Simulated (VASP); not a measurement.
Wanted: the native input for a VASP 6.6.1 run.

| Quantity | Value |
| --- | --- |
| Task | single point |
| Functional | LDA |
| Potentials or basis | VASP PAW LDA potentials, release 64 (Ga_d) |
| Cutoff | 520 eV |
| k mesh | 25 × 25 × 16 |
| Occupations | fermi-dirac, width 0.1 eV |
| Spin | no spin polarisation |
| Dipole correction | no |
| Further INCAR settings | ALGO = Normal; EDIFF = 1e-06; NBANDS = 20 |

The structure of Ga lies in POSCAR:

```
Ga
1.0
   -2.9459815191      2.5876748077      1.3171732077
    2.5876748077     -2.9459815191      1.3171732077
    2.6405262906      2.6405262906     -1.9734126058
Ga
2
Direct
    0.9916734366      0.0083265634      0.0000000000
    0.7583265634      0.2416734366      0.5000000000
```

The input as run:

INCAR

```
PREC = Accurate
ENCUT = 520
EDIFF = 1E-6
ISMEAR = -1
SIGMA = 0.1
LREAL = False
LASPH = True
NELM = 100
ALGO = Normal
ISIF = 2
LWAVE = False
LCHARG = True
LVHAR = True
NBANDS = 20
KPAR = 4
```

KPOINTS

```
regular mesh
0
Gamma
  25 25 16
```

Potentials or basis: VASP PAW LDA potentials, release 64 (Ga_d).

Run with:

```bash
$ cat potpaw_LDA.64/Ga_d/POTCAR > POTCAR
$ mpirun -np 4 vasp_std > vasp.out
```

Results of the run:

```yaml
Pressure: 0.3 GPa
Band_gap_on_the_k_mesh: zero (bands 13 and 14 overlap by 8.68 eV)
```

Run time: 6 min on 4 MPI ranks on Intel(R) Xeon(R) Platinum 8259CL CPU @ 2.50GHz (Skylake/Cascade Lake) (shared host), peak memory 1.3 GiB a rank.
